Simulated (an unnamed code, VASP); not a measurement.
## One calculation of Cs2Cl3, two programs

```
Cs Cl
1.0
     5.99159    0.00000    0.00000
    -2.99580    5.18887    0.00000
     0.00000    0.00000    7.05192
Cs Cl
2 3
Direct
  0.33333 0.66667 0.22160
  0.66667 0.33333 0.77840
  0.00000 0.00000 0.00000
  0.33333 0.66667 0.71711
  0.66667 0.33333 0.28289
```

Alike in both runs: functional PBE; k mesh 6 × 6 × 4; occupations gaussian, width 0.1 eV; no spin polarisation.

The unnamed code relaxed the structure, and its values are those at the end. VASP's run is a single point on that final structure, the one shown.

|  | VASP | unnamed code |
| --- | --- | --- |
| version | VASP 6.6.1 | unnamed code |
| potentials or method | VASP PAW PBE potentials, release 64 (Cs_sv, Cl) | scalar-relativistic, plane waves, PAW |
| plane-wave cutoff (eV) | 520 | 420 |
| valence electrons in the cell | 39 | 39 |

|  | VASP | unnamed code | unnamed code less VASP |
| --- | --- | --- | --- |
| gap on the k mesh at the Fermi level (eV) | none | none | - |
| pressure (GPa) | 0.1 | 0.1 | 0.00 |
| rms of the force components (eV/Å) | 0.007 | 0.007 | +0.0003 |

A gap of «none» marks a metal or a gap that the smearing closes. With one functional, cell and mesh, what is left measures potentials, basis and numerics.

Neither program's run includes spin-orbit coupling.

Time and hardware:

- unnamed code: 15 s of wall time on 1 thread of an AMD EPYC 9B45 (Zen 5), started by `dft run input.yaml --threads 1 --pin off --max-ram 2560MiB --backend cpu --events-out ev --progress --plain --runs-dir out`.

Each run was timed once on a shared host, so it is rough. The unnamed code's time covers its whole relaxation, of 6 steps. The unnamed code was a development build.
